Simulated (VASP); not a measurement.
# Re3Hg (Fm-3m) in VASP: further runs

Runs on Re3Hg. Level: PBE. Tasks: single point, relaxation of cell and atoms.

Everything below comes from runs of VASP 6.6.1. Logs are shortened: lines on timing, memory, paths and dates and some standing lists are left out, and cuts for length are marked.

## 1. The cell of the first run

Symmetry: Fm-3m, No. 225, cubic system. The conventional cell has a = 6.375 Å, b = 6.375 Å, c = 6.375 Å, α = 90.00°, β = 90.00°, γ = 90.00°. Re (site symmetry m-3m) has 8 Re at 2.76 Å and 6 Hg at 3.19 Å within 3.6 Å. Within 3.6 Å of Re (site symmetry -43m) lie 10 Re at 2.76 to 3.19 Å and 4 Hg at 2.76 Å. Hg (site symmetry m-3m) has 14 Re at 2.76 to 3.19 Å within 3.6 Å.

The cell was generated, and may not be a known phase.

## 2. Single point, PBE

The input, INCAR:

```
PREC = Accurate
ENCUT = 600
EDIFF = 1E-6
ISMEAR = 0
SIGMA = 0.2
LREAL = F
LASPH = T
NELM = 120
ALGO = Normal
ISIF = 2
LWAVE = F
LCHARG = F
GGA = PE
NBANDS = 24
GGA_COMPAT = F
```

The input, KPOINTS:

```
Automatic mesh
0
Gamma
  5 5 5
```

The input, POSCAR:

```
Re3Hg
1.0
    0.0000000000      3.1876411927      3.1876411927
    3.1876411927      0.0000000000      3.1876411927
    3.1876411927      3.1876411927      0.0000000000
Re Hg
3 1
Direct
    0.5000000000      0.5000000000      0.5000000000
    0.2500000000      0.2500000000      0.2500000000
    0.7500000000      0.7500000000      0.7500000000
    0.0000000000      0.0000000000      0.0000000000
```

Potentials or basis: VASP PAW PBE potentials, release 64 (Re, Hg).

On the command line:

```console
cat potpaw_PBE.64/Re/POTCAR potpaw_PBE.64/Hg/POTCAR > POTCAR
mpirun -np 1 vasp_std > vasp.out
```

OUTCAR:

```text
PREC = Accurate
   ENCUT = 600
   EDIFF = 1E-6
   ISMEAR = 0
   LREAL = F
   LASPH = T
   NELM = 120
   ISIF = 2
   GGA = PE

 ion  position               nearest neighbor table
   1  0.500  0.500  0.500-   2 2.76   3 2.76   2 2.76   2 2.76   2 2.76   3 2.76   3 2.76   3 2.76
                             4 3.19   4 3.19   4 3.19   4 3.19   4 3.19   4 3.19
   2  0.250  0.250  0.250-   1 2.76   4 2.76   4 2.76   4 2.76   4 2.76   1 2.76   1 2.76   1 2.76
                             3 3.19   3 3.19   3 3.19   3 3.19   3 3.19   3 3.19
   3  0.750  0.750  0.750-   1 2.76   4 2.76   1 2.76   1 2.76   1 2.76   4 2.76   4 2.76   4 2.76
                             2 3.19   2 3.19   2 3.19   2 3.19   2 3.19   2 3.19
   4  0.000  0.000  0.000-   2 2.76   3 2.76   3 2.76   3 2.76   3 2.76   2 2.76   2 2.76   2 2.76
                             1 3.19   1 3.19   1 3.19   1 3.19   1 3.19   1 3.19

  LATTYP: Found a face centered cubic cell.
 ALAT       =     6.3752823854

  Lattice vectors:

 A1 = (   0.0000000000,   3.1876411927,   3.1876411927)
 A2 = (   3.1876411927,   0.0000000000,   3.1876411927)
 A3 = (   3.1876411927,   3.1876411927,   0.0000000000)

Analysis of symmetry for initial positions (statically):
=====================================================================
 Subroutine PRICEL returns:
 Original cell was already a primitive cell.

 Routine SETGRP: Setting up the symmetry group for a
 face centered cubic supercell.

 Subroutine GETGRP returns: Found 48 space group operations
 (whereof 48 operations were pure point group operations)
 out of a pool of 48 trial point group operations.

The static configuration has the point symmetry O_h .

Analysis of symmetry for dynamics (positions and initial velocities):
=====================================================================
 Subroutine PRICEL returns:
 Original cell was already a primitive cell.

 Routine SETGRP: Setting up the symmetry group for a
 face centered cubic supercell.

 Subroutine GETGRP returns: Found 48 space group operations
 (whereof 48 operations were pure point group operations)
 out of a pool of 48 trial point group operations.

The dynamic configuration has the point symmetry O_h .

 Subroutine INISYM returns: Found 48 space group operations
 (whereof 48 operations are pure point group operations),
 and found     1 'primitive' translations

----------------------------------------------------------------------------------------

                                     Primitive cell

  volume of cell :      64.7796

  direct lattice vectors                    reciprocal lattice vectors
     0.000000000  3.187641193  3.187641193    -0.156855797  0.156855797  0.156855797
     3.187641193  0.000000000  3.187641193     0.156855797 -0.156855797  0.156855797
     3.187641193  3.187641193  0.000000000     0.156855797  0.156855797 -0.156855797

  length of vectors
     4.508005407  4.508005407  4.508005407     0.271682210  0.271682210  0.271682210

  position of ions in fractional coordinates (direct lattice)
     0.500000000  0.500000000  0.500000000
     0.250000000  0.250000000  0.250000000
     0.750000000  0.750000000  0.750000000
     0.000000000  0.000000000  0.000000000

  ion indices of the primitive-cell ions
   primitive index   ion index
                 1           1
                 2           2
                 3           3
                 4           4

----------------------------------------------------------------------------------------

 KPOINTS: Automatic mesh

Automatic generation of k-mesh.
 Grid dimensions read from file:
 generate k-points for:    5    5    5

 Generating k-lattice:

  Cartesian coordinates                     Fractional coordinates (reciprocal lattice)
    -0.031371159  0.031371159  0.031371159     0.200000000  0.000000000  0.000000000
     0.031371159 -0.031371159  0.031371159     0.000000000  0.200000000  0.000000000
     0.031371159  0.031371159 -0.031371159     0.000000000  0.000000000  0.200000000

  Length of vectors
     0.054336442  0.054336442  0.054336442

  Shift w.r.t. Gamma in fractional coordinates (k-lattice)
     0.000000000  0.000000000  0.000000000

 Subroutine IBZKPT returns following result:
 ===========================================

 Found     10 irreducible k-points:

 Following reciprocal coordinates:
            Coordinates               Weight
  0.000000  0.000000  0.000000      1.000000
  0.200000  0.000000  0.000000      8.000000
  0.400000  0.000000  0.000000      8.000000
  0.200000  0.200000  0.000000      6.000000
  0.400000  0.200000  0.000000     24.000000
 -0.400000  0.200000  0.000000     24.000000
 -0.200000  0.200000  0.000000     12.000000
  0.400000  0.400000  0.000000      6.000000
 -0.400000  0.400000  0.000000     12.000000
 -0.400000  0.400000  0.200000     24.000000
   k-points           NKPTS =     10   k-points in BZ     NKDIM =     10   number of bands    NBANDS=     24
   number of dos      NEDOS =    301   number of ions     NIONS =      4
   total plane-waves  NPLWV =  46656
   dimension x,y,z NGX =    36 NGY =   36 NGZ =   36
   dimension x,y,z NGXF=    72 NGYF=   72 NGZF=   72
   ions per type =               3   1
   NGX,Y,Z   is equivalent  to a cutoff of  13.28, 13.28, 13.28 a.u.
   NGXF,Y,Z  is equivalent  to a cutoff of  26.55, 26.55, 26.55 a.u.
 SYSTEM =  unknown system
   PREC   = accura    normal or accurate (medium, high low for compatibility)
   ISTART =      0    job   : 0-new  1-cont  2-samecut
   ICHARG =      2    charge: 1-file 2-atom 10-const
   ISPIN  =      1    spin polarized calculation?
   LNONCOLLINEAR =      F non collinear calculations
   LSORBIT =      F    spin-orbit coupling
   LASPH  =      T    aspherical Exc in radial PAW
   ENCUT  =  600.0 eV  44.10 Ry    6.64 a.u.   9.00  9.00  9.00*2*pi/ulx,y,z
   NELM   =    120;   NELMIN=  2; NELMDL= -5     # of ELM steps
   EDIFF  = 0.1E-05   stopping-criterion for ELM
   LREAL  =      F    real-space projection
[... 7 lines left out ...]
   TEBEG  =    0.0;   TEEND  =   0.0 temperature during run
   PSTRESS=    0.0 pullay stress
   NELECT =      33.0000    total number of electrons
   NUPDOWN=      -1.0000    fix difference up-down
   EMIN   =  10.00;   EMAX   =-10.00  energy-range for DOS
   EFERMI =   0.00;   METHOD = LEGACY
   ISMEAR =     0;   SIGMA  =   0.20  broadening in eV -4-tet -1-fermi 0-gaus
   EFERMI_NEDOS =   21; number of points for ismear=-14 and -15
   IALGO  =     38    algorithm
   IMIX   =      4    mixing-type and parameters
     AMIX     =   0.40;   BMIX     =  1.00
     AMIX_MAG =   1.60;   BMIX_MAG =  1.00
  volume/ion in A,a.u.               =      16.19       109.29
  Fermi-wavevector in a.u.,A,eV,Ry     =   1.307475  2.470769 23.259034  1.709491
  Thomas-Fermi vector in A             =   2.438207
   LORBIT       =      0    0 simple, 1 ext, 2 COOP (PROOUT), +10 PAW based schemes
   GGA     = PE    functional components
   LHFCALC =     F    Hartree Fock is set to
   AEXX    =    0.0000 exact exchange contribution
   IVDW    =     0    specifies the selected vdW correction
   LEPSILON=     F    determine dielectric tensor
   LRPA    =     F    only Hartree local field effects (RPA)
 non-spin polarized calculation
 Gauss-broadening in eV      SIGMA  =   0.20
  energy-cutoff  :      600.00
  volume of cell :       64.78
 maximum number of plane-waves:      2182
   NGX = 17   NGY = 17   NGZ = 17

 number of electron      33.0000000 magnetization

 Free energy of the ion-electron system (eV)
  ---------------------------------------------------
  ext. energy  EPLUGINS =         0.00000000
  ---------------------------------------------------
  free energy    TOTEN  =       -33.83928630 eV

  energy without entropy =      -33.73306790  energy(sigma->0) =      -33.78617710

 E-fermi :   7.1121     XC(G=0): -13.1682

 val. band max:        7.0981713880   @ k =  -0.4000   0.4000   0.2000
 cond. band min:       7.1310040001   @ k =  -0.2000   0.2000   0.0000
 fundamental gap:      0.0328326121
 Fermi energy:         7.1120555104

 k-point     1 :       0.0000    0.0000    0.0000
  band No.  band energies     occupation
      1      -3.5547      2.00000
      2      -1.4282      2.00000
      3      -1.4282      2.00000
      4      -1.0664      2.00000
      5      -1.0664      2.00000
      6      -1.0664      2.00000
[... 16 lines left out ...]
     23      12.8880      0.00000
     24      13.6565      0.00000

 k-point     2 :       0.2000    0.0000    0.0000
  band No.  band energies     occupation
      1      -2.9532      2.00000
      2      -1.2565      2.00000
      3      -1.2565      2.00000
      4      -1.1788      2.00000
      5      -1.0729      2.00000
      6      -1.0729      2.00000
[... 16 lines left out ...]
     23      12.4544      0.00000
     24      14.2008      0.00000

 k-point     3 :       0.4000    0.0000    0.0000
  band No.  band energies     occupation
      1      -1.6815      2.00000
      2      -1.0898      2.00000
      3      -1.0898      2.00000
      4      -0.9538      2.00000
      5      -0.9538      2.00000
      6      -0.9509      2.00000
[... 16 lines left out ...]
     23      12.0272      0.00000
     24      14.4958      0.00000

 k-point     4 :       0.2000    0.2000    0.0000
  band No.  band energies     occupation
      1      -2.7498      2.00000
      2      -1.2808      2.00000
      3      -1.2339      2.00000
      4      -1.2189      2.00000
      5      -1.0695      2.00000
      6      -1.0695      2.00000
[... 16 lines left out ...]
     23      12.0462      0.00000
     24      13.3932      0.00000

 k-point     5 :       0.4000    0.2000    0.0000
  band No.  band energies     occupation
      1      -1.7009      2.00000
      2      -1.4248      2.00000
      3      -1.1238      2.00000
      4      -1.0795      2.00000
      5      -0.9838      2.00000
      6      -0.9467      2.00000
[... 16 lines left out ...]
     23      10.9103      0.00000
     24      12.2652      0.00000

 k-point     6 :      -0.4000    0.2000    0.0000
  band No.  band energies     occupation
      1      -1.5196      2.00000
      2      -1.2956      2.00000
      3      -1.1209      2.00000
      4      -1.0810      2.00000
      5      -0.8630      2.00000
      6      -0.3862      2.00000
[... 16 lines left out ...]
     23      11.3192      0.00000
     24      12.0882      0.00000

 k-point     7 :      -0.2000    0.2000    0.0000
  band No.  band energies     occupation
      1      -2.1308      2.00000
      2      -1.3109      2.00000
      3      -1.1534      2.00000
      4      -1.0826      2.00000
      5      -1.0242      2.00000
      6      -0.9761      2.00000
[... 16 lines left out ...]
     23      11.8792      0.00000
     24      12.6911      0.00000

 k-point     8 :       0.4000    0.4000    0.0000
  band No.  band energies     occupation
      1      -1.7148      2.00000
      2      -1.4223      2.00000
      3      -1.0607      2.00000
      4      -1.0607      2.00000
      5      -0.8825      2.00000
      6      -0.8394      2.00000
[... 16 lines left out ...]
     23      10.3334      0.00000
     24      10.3334      0.00000

 k-point     9 :      -0.4000    0.4000    0.0000
  band No.  band energies     occupation
      1      -1.6849      2.00000
      2      -1.3952      2.00000
      3      -1.1646      2.00000
      4      -1.0647      2.00000
      5      -0.8149      2.00000
      6      -0.3211      2.00000
[... 16 lines left out ...]
     23       9.5855      0.00000
     24       9.6603      0.00000

 k-point    10 :      -0.4000    0.4000    0.2000
  band No.  band energies     occupation
      1      -1.5011      2.00000
      2      -1.4029      2.00000
      3      -1.2458      2.00000
      4      -1.0469      2.00000
      5      -0.8952      2.00000
      6      -0.3803      2.00000
[... 16 lines left out ...]
     23       9.7664      0.00000
     24      10.1358      0.00000

------------------------ aborting loop because EDIFF is reached ----------------------------------------

  FORCE on cell =-STRESS in cart. coord.  units (eV):
  Direction    XX          YY          ZZ          XY          YZ          ZX
  --------------------------------------------------------------------------------------
  -------------------------------------------------------------------------------------
  Total        0.2204236      0.2204236      0.2204236      0.0000000      0.0000000      0.0000000
  in kB        5.4516813      5.4516813      5.4516813      0.0000000      0.0000000      0.0000000
  external PRESSURE =       5.4516813 kB  Pullay stress =       0.0000000 kB

 VOLUME and BASIS-vectors are now :
 -----------------------------------------------------------------------------
  energy-cutoff  :      600.00
  volume of cell :       64.78
      direct lattice vectors                 reciprocal lattice vectors
     0.000000000  3.187641193  3.187641193    -0.156855797  0.156855797  0.156855797
     3.187641193  0.000000000  3.187641193     0.156855797 -0.156855797  0.156855797
     3.187641193  3.187641193  0.000000000     0.156855797  0.156855797 -0.156855797

 POSITION                                       TOTAL-FORCE (eV/Angst)
 -----------------------------------------------------------------------------------
      3.18764      3.18764      3.18764        -0.000000     -0.000000      0.000000
      1.59382      1.59382      1.59382        -0.000000     -0.000000     -0.000000
      4.78146      4.78146      4.78146         0.000000      0.000000      0.000000
      0.00000      0.00000      0.00000         0.000000     -0.000000      0.000000
 -----------------------------------------------------------------------------------
    total drift:                               -0.000000      0.000000      0.000000

  FREE ENERGIE OF THE ION-ELECTRON SYSTEM (eV)
  ---------------------------------------------------
  free  energy   TOTEN  =       -33.8392862999 eV

  energy  without entropy=      -33.7330678962  energy(sigma->0) =      -33.78617710
```

It took 25 s on 1 thread of Intel Xeon 8481C, shared host; peak memory 0.21 GiB.

What came out:

```yaml
Free_energy: -33.8393 eV
Pressure: 0.5 GPa
Band_gap_on_the_k_mesh: zero (an odd number of electrons rules out a gap without spin polarisation)
```

Caveat: spin-orbit coupling is left out, which moves the levels of the heavy elements.

## 3. Relaxation of cell and atoms, PBE

This run uses another cell than the first one, of 20.86 Å³/atom.

The input, INCAR:

```
SYSTEM = Re3Hg
PREC     = Accurate       ! precision mode
ENCUT    = 600            ! plane-wave cutoff, eV
EDIFF    = 1E-7           ! SCF threshold, eV
ISMEAR   = 0              ! smearing method
SIGMA    = 0.2            ! smearing width, eV
LREAL    = .False.        ! projectors in reciprocal space
LASPH    = .True.         ! aspherical terms in the spheres
NELM     = 120            ! most SCF steps
ALGO     = Normal         ! electronic algorithm
ISIF     = 3              ! what is computed and relaxed
LWAVE    = .False.        ! write WAVECAR
LCHARG   = .False.        ! write CHGCAR
GGA      = PE             ! functional
IBRION   = 2              ! ionic algorithm
NSW      = 36             ! ionic steps
EDIFFG   = -0.08          ! ionic threshold
GGA_COMPAT= .False.      
NELMIN   = 4
```

The input, KPOINTS:

```
regular mesh
0
Gamma
  5 5 5
  0 0 0
```

The input, POSCAR:

```
Re3Hg
1.0
    0.0000000000      3.4684917300      3.4684917300
    3.4684917300      0.0000000000      3.4684917300
    3.4684917300      3.4684917300      0.0000000000
Re Hg
3 1
Direct
    0.5000000000      0.5000000000      0.5000000000
    0.2500000000      0.2500000000      0.2500000000
    0.7500000000      0.7500000000      0.7500000000
    0.0000000000      0.0000000000      0.0000000000
```

Potentials or basis: VASP PAW PBE potentials, release 64 (Re, Hg).

On the command line:

```console
cat potpaw_PBE.64/Re/POTCAR potpaw_PBE.64/Hg/POTCAR > POTCAR
mpirun -np 1 vasp_std > vasp.out
```

Run time: 4.2 min. Hardware: 1 thread of Intel Xeon (Emerald Rapids), shared host; peak memory 0.26 GiB.

It converged, with:

* Free energy: -33.8407 eV
* Relaxed volume: 16.20 Å³/atom
* Relaxed cell: a = 4.509 Å, b = 4.509 Å, c = 4.509 Å, α = 60.00°, β = 60.00°, γ = 60.00°
* Space group after relaxing (to 0.1 Å): Fm-3m (No. 225)
* Pressure after relaxing: 0.4 GPa
* Band gap on the k mesh: zero (an odd number of electrons rules out a gap without spin polarisation)

Final structure:
```xyz
4
Lattice="0.0000 3.1883 3.1883 3.1883 0.0000 3.1883 3.1883 3.1883 0.0000" Properties=species:S:1:pos:R:3 pbc="T T T"
Re    3.1883    3.1883    3.1883
Re    1.5942    1.5942    1.5942
Re    4.7825    4.7825    4.7825
Hg    0.0000    0.0000    0.0000
```

Levels at points of the mesh, in eV from the Fermi level:
```
           k point  band 12  band 13  band 14  band 15  band 16  band 17  band 18  band 19  band 20
(0.00, 0.00, 0.00)    -2.89    -2.89    -2.89     1.01     1.01     1.71     1.71     1.71     1.81
```

Caveat: the volume moved by over 15 % at a fixed basis, so the end points are rough; spin-orbit coupling is left out, which moves the levels of the heavy elements.

The gap in the log of VASP goes by the Fermi energy; the results here count the filled bands.